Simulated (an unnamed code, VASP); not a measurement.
FeAu: VASP beside the unnamed code

File INCAR:

```
SYSTEM = FeAu
ALGO     = Normal         ! electronic algorithm
EDIFF    = 1E-6           ! SCF threshold, eV
EDIFFG   = -0.01          ! ionic threshold
ENCUT    = 600            ! plane-wave cutoff, eV
GGA      = PS             ! functional
IBRION   = 2              ! ionic algorithm
ISIF     = 3              ! what is computed and relaxed
ISMEAR   = -1             ! smearing method
ISPIN    = 2              ! spin polarisation
LASPH    = .True.         ! aspherical terms in the spheres
LCHARG   = .False.        ! write CHGCAR
LMAXMIX  = 4              ! l up to which the mixer works
LORBIT   = 11             ! projections on sites
LREAL    = .False.        ! projectors in reciprocal space
LWAVE    = .False.        ! write WAVECAR
MAGMOM   = 0 3            ! initial moments
NELM     = 150            ! most SCF steps
NSW      = 60             ! ionic steps
PREC     = Accurate       ! precision mode
SIGMA    = 0.05           ! smearing width, eV
```

KPOINTS

```
k-points
0
Gamma
  8 8 8
  0 0 0
```

POSCAR

```
FeAu
1.0
    1.4117478522      0.8150730025      4.4694532999
   -1.4117478522      0.8150730025      4.4694532999
    0.0000000000     -1.6301460050      4.4694532999
Au Fe
1 1
Direct
    0.0000000000      0.0000000000      0.0000000000
    0.5000000000      0.5000000000      0.5000000000
```

The input input.yaml:

```yaml
crystal:
  lattice:
    - [1.4117478522, 0.8150730025, 4.4694532999]
    - [-1.4117478522, 0.8150730025, 4.4694532999]
    - [0.0, -1.630146005, 4.4694532999]
  atoms:
    - { symbol: Au, position: [0.0, 0.0, 0.0] }
    - { symbol: Fe, position: [0.5, 0.5, 0.5], spin: 3.0 }
hamiltonian:
  xc: pbesol
  pseudopotentials: { kind: paw }
magnetization:
  spin_polarized: true
kpoints:
  mp_grid: { grid: [8, 8, 8] }
scf:
  occupations: { method: fermi_dirac, width: 0.05 }
output:
  forces: true
  stress: true
  eigenvalues: true
  write_density: true
  write_potential: true
  elf: true
  volumetric_format: npy
relax:
  f_tol: 0.01
  max_steps: 40
  cell: { stress_tol: 0.05 }
```

Alike in both runs: task relaxation of cell and atoms; functional PBEsol; k mesh 8 × 8 × 8; occupations fermi-dirac, width 0.05 eV; collinear spin.

|  | VASP | unnamed code |
| --- | --- | --- |
| version | VASP 6.6.1 | unnamed code |
| potentials or method | VASP PAW PBE potentials, release 64 (Au, Fe) | unnamed-code PAW |
| plane-wave cutoff (eV) | 600 | 420 |
| valence electrons in the cell | 19 | 35 |

```tsv
	VASP	unnamed code	unnamed code less VASP
gap on the k mesh at the Fermi level, each at its own relaxed structure (eV)	none	none	-
net moment per atom (μB)	1.36	1.37	+0.007
size of the moment on the site where the two differ most (μB)	2.73	2.77	+0.042
relaxed volume (Å³/atom)	14.47	14.49	+0.023
relaxed length of the cell vector where the two differ most in proportion (Å)	4.690	4.689	-0.0007
```

VASP's potentials were made for PBE, not for PBEsol. Site moments also hang on the region over which each program counts them. A gap of «none» marks a metal or a gap that the smearing closes. VASP's potentials hold 19 valence electrons a cell and the unnamed code's 35, so a difference there can come from the potentials and not from the codes.

Neither program's run includes spin-orbit coupling. Noted on the unnamed code's run: the plane-wave basis is chosen anew once the cell has moved, so the energies of steps on either side of that aren't comparable.

How long it took:

|  | VASP | unnamed code |
| --- | --- | --- |
| wall time | not given | 20 s |
| run on | 1 core | 2 threads |
| processor | Intel Xeon Platinum 8259CL (Skylake/Cascade Lake) | Arm Neoverse V2 |
| launch command | `mpirun -np 1 vasp_std > vasp.out` | `dft run input.yaml --threads 2 --pin off --max-ram 5632MiB --backend cpu --events-out ev --progress --plain --runs-dir out` |

Each time is that of a single run on a shared host, so it is rough. The unnamed code's time covers its whole relaxation, of 7 steps. The unnamed code was a development build.
